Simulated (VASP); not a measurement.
GeF2:

```
Ge F
1.0
     2.85000    0.00000    0.00000
    -1.42500    2.46817    0.00000
     0.00000    0.00000    4.56000
Ge F
1 2
Direct
  0.00000 0.00000 0.00000
  0.33333 0.66667 0.25000
  0.66667 0.33333 0.75000
```

| Item | Value |
| --- | --- |
| Program | VASP 6.6.1 |
| Task | relaxation of cell and atoms |
| Functional | LDA |
| Potentials or basis | VASP PAW LDA potentials, release 64 (Ge_d, F) |
| Cutoff | 600 eV |
| k mesh | 7 × 7 × 4 |
| Occupations | fermi-dirac, width 0.02 eV |
| Spin | no spin polarisation |

At the start: pressure 62.5 GPa; volume 10.69 Å³/atom.

Problem. How do energy, volume and symmetry change on relaxing?

Solution. Over 22 steps the energy falls by 735.4 meV/atom and the volume is 13.46 Å³/atom (+25.9 %); space group P-3m1 (No. 164, to 0.1 Å) before and after.

Step by step:
```
step  energy change (eV)  largest force (eV/Å)  pressure (GPa)  volume (Å³)
   1              0.0000                4.1410           62.53        32.08
   2             -0.4074                2.5521          -20.75        55.55
   3             -1.8119                0.8642           -0.75        42.07
   4             -1.8155                0.7752            0.23        41.72
   5             -1.8164                0.7174            0.85        41.51
   6             -1.9555                0.5878            0.43        42.29
   7             -2.1590                0.3769           -3.99        44.26
   8             -2.1778                0.2582            3.99        41.39
   9             -2.1912                0.0015            0.61        42.50
  10             -2.1972                0.0223            0.17        42.44
  11             -2.2007                0.0466           -0.42        42.36
  12             -2.2008                0.0498           -0.55        42.35
  13             -2.2019                0.1068            0.32        41.81
  14             -2.2019                0.1088            0.34        41.79
  15             -2.2029                0.0994            0.23        41.63
  16             -2.2049                0.0704           -0.11        41.13
  17             -2.2051                0.0557           -0.28        40.89
  18             -2.2057                0.0574            0.14        40.60
  19             -2.2058                0.0582            0.44        40.41
  20             -2.2062                0.0227            0.19        40.35
  21             -2.2062                0.0083            0.12        40.32
  22             -2.2063                0.0062            0.02        40.38
```

Final structure:
```yaml
crystal:
  lattice:
    - [3.45249, 0.00000, 0.00000]
    - [-1.72625, 2.98994, 0.00000]
    - [0.00000, 0.00000, 3.91180]
  atoms:
    - { symbol: Ge, position: [0.00000, 0.00000, 0.00000] }
    - { symbol: F, position: [0.33333, 0.66667, 0.25075] }
    - { symbol: F, position: [0.66667, 0.33333, 0.74925] }
```

Caveat: the volume moved by over 15 % at a fixed basis, so the end points are rough.

The LDA cell relaxation behind this (3 atoms in its input) took 6.5 min of wall time on one MPI rank of Intel Xeon 8259CL. Command: `mpirun -np 1 vasp_std > vasp.out`. The host was shared with other jobs, which can slow a run.
